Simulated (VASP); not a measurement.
## PbSe: single point with LDA

Crystal: PbSe.

```xyz
2
Lattice="0.0000 3.0205 3.0205 3.0205 0.0000 3.0205 3.0205 3.0205 0.0000" Properties=species:S:1:pos:R:3 pbc="T T T"
Pb    0.0000    0.0000    0.0000
Se    3.0205    3.0205    3.0205
```

| Quantity | Value |
| --- | --- |
| Program | VASP 6.6.1 |
| Task | single point |
| Functional | LDA |
| Potentials or basis | VASP PAW LDA potentials, release 64 (Pb_d, Se) |
| Cutoff | 500 eV |
| k mesh | 12 × 12 × 12 |
| Occupations | gaussian, width 0.1 eV |
| Spin | no spin polarisation |

```json
{
 "Pressure": "0.1 GPa",
 "Band gap on the k mesh": "0.02 eV"
}
```

Levels at points of the mesh, in eV from the valence-band top:
| k point | band 8 | band 9 | band 10 | band 11 | band 12 | band 13 |
| --- | --- | --- | --- | --- | --- | --- |
| (0.00, 0.00, 0.00) | -2.09 | -2.09 | -2.09 | 4.65 | 4.65 | 4.65 |
| (0.50, 0.00, 0.00) | -1.64 | -1.64 | 0.00 | 0.02 | 1.48 | 1.48 |
| (0.50, 0.50, 0.00) | -5.39 | -3.54 | -3.54 | 3.41 | 5.62 | 5.62 |

Wall time 25 s on 1 thread of Intel Xeon 8481C (shared host), peak memory 0.2 GiB.

Caveat: spin-orbit coupling is left out, which moves the levels of the heavy elements. A k mesh can miss the band edges.
